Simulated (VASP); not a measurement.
# Re2Te: single point with PBE

Crystal: Re2Te.

```
Re Te
1.0
     0.00000    3.11262    3.11262
     3.11262    0.00000    3.11262
     3.11262    3.11262    0.00000
Re Te
2 1
Direct
  0.25000 0.25000 0.25000
  0.75000 0.75000 0.75000
  0.00000 0.00000 0.00000
```

```yaml
Program: VASP 6.6.1
Task: single point
Functional: PBE
Potentials_or_basis: VASP PAW PBE potentials, release 64 (Re, Te)
Cutoff: 600 eV
k_mesh: 6 × 6 × 6
Occupations: gaussian, width 0.1 eV
Spin: no spin polarisation
```

| Quantity | Value |
| --- | --- |
| Pressure | -8.4 GPa |
| Band gap on the k mesh | zero (bands 10 and 11 overlap by 1.92 eV) |

Levels at points of the mesh, in eV from the Fermi level:
```tsv
k point	band 6	band 7	band 8	band 9	band 10	band 11	band 12	band 13	band 14	band 15
(0.00, 0.00, 0.00)	-3.38	-0.40	0.82	0.82	0.82	2.60	2.60	3.98	3.98	3.99
(0.50, 0.00, 0.00)	-1.83	-1.37	-1.36	-0.95	-0.95	-0.93	-0.93	2.89	4.22	4.22
(0.50, 0.50, 0.00)	-2.95	-2.81	-0.61	-0.61	-0.03	-0.03	1.01	2.33	2.48	4.54
```

It took 32 s on 1 thread of Intel(R) Xeon(R) Platinum 8175M CPU @ 2.50GHz (Skylake/Cascade Lake), with other jobs on the host, peak memory 0.2 GiB.

Caveat: the cell stands under tension; spin-orbit coupling is left out, which moves the levels of the heavy elements.
